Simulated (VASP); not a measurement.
A run of VASP 6.6.1 is set up as follows.

Contents of INCAR:

```
SYSTEM = MnO
PREC = Accurate ; ENCUT = 520
EDIFF = 1E-8 ; ISMEAR = -1
SIGMA = 0.05 ; LREAL = .FALSE.
LASPH = .TRUE. ; NELM = 150
ALGO = Normal ; ISIF = 2
LWAVE = .FALSE. ; LCHARG = .FALSE.
ISPIN = 2 ; MAGMOM = 4 0
LORBIT = 11 ; LMAXMIX = 4
GGA = CA ; LEFG = .TRUE.
NBANDS = 20
```

KPOINTS

```
Automatic mesh
0
G
  14 14 14
  0 0 0
```

POSCAR

```
MnO
1.0
    0.0000000000      2.4001540386      2.4001540386
    2.4001540386      0.0000000000      2.4001540386
    2.4001540386      2.4001540386      0.0000000000
Mn O
1 1
Direct
    0.0000000000      0.0000000000      0.0000000000
    0.2500000000      0.2500000000      0.2500000000
```

Potentials or basis: VASP PAW LDA potentials, release 64 (Mn_pv, O).

Run with:

```console
$ cat potpaw_LDA.64/Mn_pv/POTCAR potpaw_LDA.64/O/POTCAR > POTCAR
$ mpirun -np 1 vasp_std > vasp.out
```

(1) Estimate the site moments.

(2) What does it give for the pressure?

Answers

(1) Mn +4.27; O +0.19 μB.

(2) -11.7 GPa.

Caveat: the cell stands under tension; a cell with one magnetic atom can't hold antiferromagnetic order, which such compounds often take.

Timing: the VASP run behind this (2 atoms in its input) took 2.5 min (wall time) on one MPI rank of Intel Xeon Platinum 8375C (Ice Lake). The host was shared with other jobs, which can slow a run.
